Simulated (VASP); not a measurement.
# CO (P6_3mc) in VASP: notebook

Runs on CO. Level: PBE. Tasks: relaxation of cell and atoms.

Program: VASP 6.6.1. These are calculated values, not measurements. Logs are shortened: lines on timing, memory, paths and dates and some standing lists are left out, and cuts for length are marked.

## (1) The cell of the first run

The structure is hexagonal, space group P6_3mc (No. 186). Conventional cell: a = 4.159 Å, b = 4.159 Å, c = 7.369 Å, α = 90.00°, β = 90.00°, γ = 120.00°. C (site symmetry 3m) has 1 O at 1.13 Å within 1.5 Å. O (site symmetry 3m) has 1 C at 1.13 Å within 1.5 Å.

## (2) Relaxation of cell and atoms, PBE

File INCAR:

```
SYSTEM = CO
PREC = Accurate ; ENCUT = 1340
EDIFF = 1E-7 ; ISMEAR = 0
SIGMA = 0.02 ; LREAL = .False.
LASPH = .True. ; NELM = 120
ALGO = Normal ; ISIF = 3
LWAVE = .False. ; LCHARG = .False.
GGA = PE ; IBRION = 2
NSW = 100 ; EDIFFG = -0.01
GGA_COMPAT = .False. ; NELMIN = 4
```

File KPOINTS:

```
regular mesh
0
Gamma
  6 6 4
  0 0 0
```

File POSCAR:

```
CO
1.0
    4.1588334876      0.0000000000      0.0000000000
   -2.0794167438      3.6016554504      0.0000000000
    0.0000000000      0.0000000000      7.3685088017
C O
2 2
Direct
    0.3333333333      0.6666666667      0.1140415205
    0.6666666667      0.3333333333      0.6140415205
    0.3333333333      0.6666666667      0.2680584795
    0.6666666667      0.3333333333      0.7680584795
```

Potentials or basis: VASP PAW PBE potentials, release 64 (C_h, O_h).

Run with:

```console
$ cat potpaw_PBE.64/C_h/POTCAR potpaw_PBE.64/O_h/POTCAR > POTCAR
$ mpirun -np 1 vasp_std > vasp.out
```

OUTCAR:

```text
SYSTEM = CO
   PREC = Accurate
   ENCUT = 1340
   EDIFF = 1E-7
   ISMEAR = 0
   LREAL = .False.
   LASPH = .True.
   NELM = 120
   ISIF = 3
   GGA = PE
   IBRION = 2
   NSW = 100
   EDIFFG = -0.01
   NELMIN = 4

 ion  position               nearest neighbor table
   1  0.333  0.667  0.114-   3 1.13
   2  0.667  0.333  0.614-   4 1.13
   3  0.333  0.667  0.268-   1 1.13
   4  0.667  0.333  0.768-   2 1.13

  LATTYP: Found a hexagonal cell.
 ALAT       =     4.1588334876
 C/A-ratio  =     1.7717729800

  Lattice vectors:

 A1 = (   4.1588334876,   0.0000000000,   0.0000000000)
 A2 = (  -2.0794167438,   3.6016554504,   0.0000000000)
 A3 = (   0.0000000000,   0.0000000000,   7.3685088017)

Analysis of symmetry for initial positions (statically):
=====================================================================
 Subroutine PRICEL returns:
 Original cell was already a primitive cell.

 Routine SETGRP: Setting up the symmetry group for a
 hexagonal supercell.

 Subroutine GETGRP returns: Found 12 space group operations
 (whereof  6 operations were pure point group operations)
 out of a pool of 24 trial point group operations.

The static configuration has the point symmetry C_3v.
 The point group associated with its full space group is C_6v.

Analysis of symmetry for dynamics (positions and initial velocities):
=====================================================================
 Subroutine PRICEL returns:
 Original cell was already a primitive cell.

 Routine SETGRP: Setting up the symmetry group for a
 hexagonal supercell.

 Subroutine GETGRP returns: Found 12 space group operations
 (whereof  6 operations were pure point group operations)
 out of a pool of 24 trial point group operations.

The dynamic configuration has the point symmetry C_3v.
 The point group associated with its full space group is C_6v.

 Subroutine INISYM returns: Found 12 space group operations
 (whereof  6 operations are pure point group operations),
 and found     1 'primitive' translations

----------------------------------------------------------------------------------------

                                     Primitive cell

  volume of cell :     110.3706

  direct lattice vectors                    reciprocal lattice vectors
[... 93 lines left out ...]
   ISIF   =      3    stress and relaxation
   ISYM   =      2    0-nonsym 1-usesym 2-fastsym
   POTIM  = 0.5000    time-step for ionic-motion
   TEBEG  =    0.0;   TEEND  =   0.0 temperature during run
   PSTRESS=    0.0 pullay stress
   NELECT =      20.0000    total number of electrons
   NUPDOWN=      -1.0000    fix difference up-down
   EMIN   =  10.00;   EMAX   =-10.00  energy-range for DOS
   EFERMI =   0.00;   METHOD = LEGACY
   ISMEAR =     0;   SIGMA  =   0.02  broadening in eV -4-tet -1-fermi 0-gaus
   EFERMI_NEDOS =   21; number of points for ismear=-14 and -15
   IALGO  =     38    algorithm
   IMIX   =      4    mixing-type and parameters
     AMIX     =   0.40;   BMIX     =  1.00
     AMIX_MAG =   1.60;   BMIX_MAG =  1.00
  volume/ion in A,a.u.               =      27.59       186.20
  Fermi-wavevector in a.u.,A,eV,Ry     =   0.926404  1.750650 11.676850  0.858224
  Thomas-Fermi vector in A             =   2.052363
   LORBIT       =      0    0 simple, 1 ext, 2 COOP (PROOUT), +10 PAW based schemes
   GGA     = PE    functional components
   LHFCALC =     F    Hartree Fock is set to
   AEXX    =    0.0000 exact exchange contribution
   IVDW    =     0    specifies the selected vdW correction
   LEPSILON=     F    determine dielectric tensor
   LRPA    =     F    only Hartree local field effects (RPA)
 conjugate gradient relaxation of ions
 non-spin polarized calculation
 Gauss-broadening in eV      SIGMA  =   0.02
  energy-cutoff  :     1340.00
  volume of cell :      110.37
 maximum number of plane-waves:     12343
 NGX is ok and might be reduce to    50

--------------------------------------- Ionic step        1  -------------------------------------------

 number of electron      20.0000000 magnetization

 Free energy of the ion-electron system (eV)
  ---------------------------------------------------
  ext. energy  EPLUGINS =         0.00000000
  ---------------------------------------------------
  free energy    TOTEN  =       -29.92142274 eV

  energy without entropy =      -29.92142274  energy(sigma->0) =      -29.92142274

------------------------ aborting loop because EDIFF is reached ----------------------------------------

  FORCE on cell =-STRESS in cart. coord.  units (eV):
  Direction    XX          YY          ZZ          XY          YZ          ZX
  --------------------------------------------------------------------------------------
  -------------------------------------------------------------------------------------
  Total        0.0726294      0.0726294      0.1499077     -0.0000000      0.0000000      0.0000000
  in kB        1.0543137      1.0543137      2.1761123     -0.0000000      0.0000000      0.0000000
  external PRESSURE =       1.4282465 kB  Pullay stress =       0.0000000 kB
[... 95 lines left out ...]
  FREE ENERGIE OF THE ION-ELECTRON SYSTEM (eV)
  ---------------------------------------------------
  free  energy   TOTEN  =       -29.9214584130 eV

  energy  without entropy=      -29.9214584130  energy(sigma->0) =      -29.92145841

[... ionic steps 4 to 7 ...]

--------------------------------------- Ionic step        8  -------------------------------------------

 number of electron      20.0000000 magnetization

------------------------ aborting loop because EDIFF is reached ----------------------------------------
[... 71 lines left out ...]
--------------------------------------- Ionic step       10  -------------------------------------------

 number of electron      20.0000000 magnetization

 Free energy of the ion-electron system (eV)
  ---------------------------------------------------
  ext. energy  EPLUGINS =         0.00000000
  ---------------------------------------------------
  free energy    TOTEN  =       -29.92480390 eV

  energy without entropy =      -29.92480390  energy(sigma->0) =      -29.92480390

 E-fermi :  -5.8329     XC(G=0):  -5.5310

 val. band max:       -5.9704179757   @ k =   0.3333   0.0000   0.0000
 cond. band min:       0.2426202660   @ k =   0.5000  -0.0000   0.0000
 fundamental gap:      6.2130382417
 Fermi energy:        -5.8328768535

 k-point     1 :       0.0000    0.0000    0.0000
  band No.  band energies     occupation
      1     -26.3409      2.00000
      2     -26.3325      2.00000
      3     -11.3544      2.00000
      4     -11.0955      2.00000
      5      -8.8011      2.00000
      6      -8.8011      2.00000
      7      -8.7547      2.00000
      8      -8.7547      2.00000
      9      -6.6312      2.00000
     10      -6.0185      2.00000
     11       1.1218      0.00000
     12       1.1218      0.00000
     13       1.4007      0.00000
     14       1.4007      0.00000
[... 369 lines left out ...]
  FREE ENERGIE OF THE ION-ELECTRON SYSTEM (eV)
  ---------------------------------------------------
  free  energy   TOTEN  =       -29.9248039035 eV

  energy  without entropy=      -29.9248039035  energy(sigma->0) =      -29.92480390

 reached required accuracy - stopping structural energy minimisation
```

CONTCAR:

```text
CO
   1.00000000000000
     4.2627557196972310    0.0000000000000000    0.0000000000000000
    -2.1313778598486155    3.6916547434163571    0.0000000000000000
    -0.0000000000000000    0.0000000000000000    7.5967179812887897
  C               O
     2     2
Direct
     0.3333333332999970    0.6666666667000030    0.1163380865187346
     0.6666666667000030    0.3333333332999970    0.6163380865187347
     0.3333333332999970    0.6666666667000030    0.2657619134812667
     0.6666666667000030    0.3333333332999970    0.7657619134812665

  0.00000000E+00  0.00000000E+00  0.00000000E+00
  0.00000000E+00  0.00000000E+00  0.00000000E+00
  0.00000000E+00  0.00000000E+00  0.00000000E+00
  0.00000000E+00  0.00000000E+00  0.00000000E+00
```

Run time: 9.8 min. Hardware: 1 thread of Intel Xeon Platinum 8559C (Emerald Rapids), shared host; peak memory 0.6 GiB.

What came out:

* Free energy: -29.9248 eV
* Relaxed volume: 29.89 Å³/atom
* Relaxed cell: a = 4.263 Å, b = 4.263 Å, c = 7.597 Å, α = 90.00°, β = 90.00°, γ = 120.00°
* Space group after relaxing (to 0.1 Å): P6_3mc (No. 186)
* Energy gained by relaxing: 0.8 meV/atom
* Ionic steps: 10
* Pressure after relaxing: 0.0 GPa
* Band gap on the k mesh: 6.21 eV (least direct gap 6.22 eV)

The path:
| step | energy change (eV) | largest force (eV/Å) | pressure (GPa) | volume (Å³) |
| --- | --- | --- | --- | --- |
| 1 | 0.0000 | 0.0139 | 0.14 | 110.37 |
| 2 | 0.0009 | 0.3691 | -0.28 | 110.76 |
| 3 | 0.0000 | 0.0499 | 0.07 | 110.44 |
| 4 | -0.0002 | 0.0485 | 0.07 | 110.62 |
| 5 | -0.0006 | 0.0436 | 0.07 | 111.18 |
| 6 | -0.0014 | 0.0318 | 0.06 | 112.31 |
| 7 | -0.0025 | 0.0001 | 0.06 | 114.59 |
| 8 | -0.0033 | 0.0930 | 0.10 | 119.24 |
| 9 | -0.0034 | 0.0283 | -0.03 | 119.64 |
| 10 | -0.0034 | 0.0000 | 0.00 | 119.55 |

Final structure:
```cif
data_structure
_symmetry_space_group_name_H-M 'P 1'
_symmetry_Int_Tables_number 1
_cell_length_a 4.2628
_cell_length_b 4.2628
_cell_length_c 7.5967
_cell_angle_alpha 90.000
_cell_angle_beta 90.000
_cell_angle_gamma 120.000
_cell_volume 119.55
loop_
_atom_site_label
_atom_site_type_symbol
_atom_site_fract_x
_atom_site_fract_y
_atom_site_fract_z
_atom_site_occupancy
C1 C 0.33333 0.66667 0.11634 1
C2 C 0.66667 0.33333 0.61634 1
O1 O 0.33333 0.66667 0.26576 1
O2 O 0.66667 0.33333 0.76576 1
```

Levels at points of the mesh, in eV from the valence-band top:
```
           k point  band 7  band 8  band 9  band 10  band 11  band 12  band 13  band 14
(0.00, 0.00, 0.00)   -2.78   -2.78   -0.66    -0.05     7.09     7.09     7.37     7.37
(0.50, 0.00, 0.00)   -2.89   -2.81   -0.19    -0.01     6.21     6.56     6.83     7.33
(0.00, 0.00, 0.50)   -2.81   -2.81   -0.35    -0.35     7.23     7.23     7.23     7.23
(0.50, 0.00, 0.50)   -2.85   -2.85   -0.11    -0.11     6.40     6.40     7.07     7.07
```

Caveat: this functional lacks dispersion, which holds the molecules together, so the pressure and a relaxed volume are unreliable. A k mesh can miss the band edges.

## (3) Relaxation of cell and atoms, PBE

This run uses another cell than the first one, of 33.57 Å³/atom.

File INCAR:

```
SYSTEM = CO
  PREC = Accurate
  ENCUT = 600
  EDIFF = 1E-7
  ISMEAR = 0
  SIGMA = 0.02
  LREAL = .FALSE.
  LASPH = .TRUE.
  NELM = 120
  ALGO = Normal
  ISIF = 3
  LWAVE = .FALSE.
  LCHARG = .FALSE.
  GGA = PE
  IBRION = 2
  NSW = 100
  EDIFFG = -0.01
  GGA_COMPAT = .FALSE.
  NELMIN = 4
```

File KPOINTS:

```
Automatic mesh
0
G
  6 6 4
  0 0 0
```

File POSCAR:

```
CO
1.0
    4.4690997600      0.0000000000      0.0000000000
   -2.2345498800      3.8703539242      0.0000000000
    0.0000000000      0.0000000000      7.7641299121
C O
2 2
Direct
    0.3333333333      0.6666666667      0.1179608376
    0.6666666667      0.3333333333      0.6179608376
    0.3333333333      0.6666666667      0.2641391624
    0.6666666667      0.3333333333      0.7641391624
```

Potentials or basis: VASP PAW PBE potentials, release 64 (C, O).

Run with:

```console
$ cat potpaw_PBE.64/C/POTCAR potpaw_PBE.64/O/POTCAR > POTCAR
$ mpirun -np 1 vasp_std > vasp.out
```

Wall time 11 min (1 thread of Oxide Virtual Turin-like, shared host); peak memory 0.26 GiB.

Results (log left out):

```
Free energy                           : -29.6375 eV
Relaxed volume                        : 28.68 Å³/atom
Relaxed cell                          : a = 4.261 Å, b = 4.261 Å, c = 7.296 Å, α = 90.00°, β = 90.00°, γ = 120.00°
Space group after relaxing (to 0.1 Å) : P6_3mc (No. 186)
Energy gained by relaxing             : 4.6 meV/atom
Ionic steps                           : 23
Pressure after relaxing               : 0.0 GPa
Largest force after relaxing          : 0.006 eV/Å
Band gap on the k mesh                : 6.10 eV (least direct gap 6.13 eV)
```

Forces in eV/Å, atoms in the order of the input:
```
C    0.000  0.000  0.006
C    0.000  0.000  0.006
O    0.000  0.000 -0.006
O    0.000  0.000 -0.006
```

The path:
```
step  energy change (eV)  largest force (eV/Å)  pressure (GPa)  volume (Å³)
   1              0.0000                0.9182            0.69       134.30
   2              1.0420                8.4159           -8.32       137.09
   3             -0.0065                0.2027           -0.32       134.49
   4             -0.0070                0.0313           -0.17       134.45
   5             -0.0070                0.0135           -0.13       134.44
   6             -0.0070                0.0269           -0.11       134.44
   7             -0.0073                0.0265           -0.11       134.04
   8             -0.0084                0.0270           -0.11       132.84
   9             -0.0104                0.0348           -0.10       130.46
  10             -0.0140                0.0773           -0.03       125.80
  11             -0.0176                0.2744            0.26       116.80
  12             -0.0177                0.2534            0.24       116.72
  13             -0.0180                0.1898            0.17       116.47
  14             -0.0184                0.0640            0.05       115.97
  15             -0.0181                0.1827           -0.19       114.98
  16             -0.0184                0.0151           -0.03       115.65
  17             -0.0184                0.0154           -0.03       115.63
  18             -0.0184                0.0163           -0.03       115.58
  19             -0.0184                0.0179           -0.03       115.46
  20             -0.0184                0.0202           -0.03       115.23
  21             -0.0184                0.0255           -0.02       114.78
  22             -0.0184                0.0378            0.04       114.60
  23             -0.0184                0.0058            0.00       114.72
```

Final structure:
```
CELL_PARAMETERS angstrom
4.26101 0.00000 0.00000
-2.13050 3.69014 0.00000
0.00000 0.00000 7.29620
ATOMIC_POSITIONS crystal
C 0.33333 0.66667 0.11275
C 0.66667 0.33333 0.61275
O 0.33333 0.66667 0.26935
O 0.66667 0.33333 0.76935
```

Levels at points of the mesh, in eV from the valence-band top:
```tsv
k point	band 8	band 9	band 10	band 11	band 12	band 13
(0.00, 0.00, 0.00)	-2.76	-0.75	-0.02	6.94	6.94	7.28
(0.50, 0.00, 0.00)	-2.79	-0.25	-0.03	6.10	6.50	6.66
(0.00, 0.00, 0.50)	-2.79	-0.38	-0.38	7.10	7.10	7.10
(0.50, 0.00, 0.50)	-2.84	-0.15	-0.15	6.31	6.31	6.95
```

Caveat: this functional lacks dispersion, which holds the molecules together, so the pressure and a relaxed volume are unreliable.
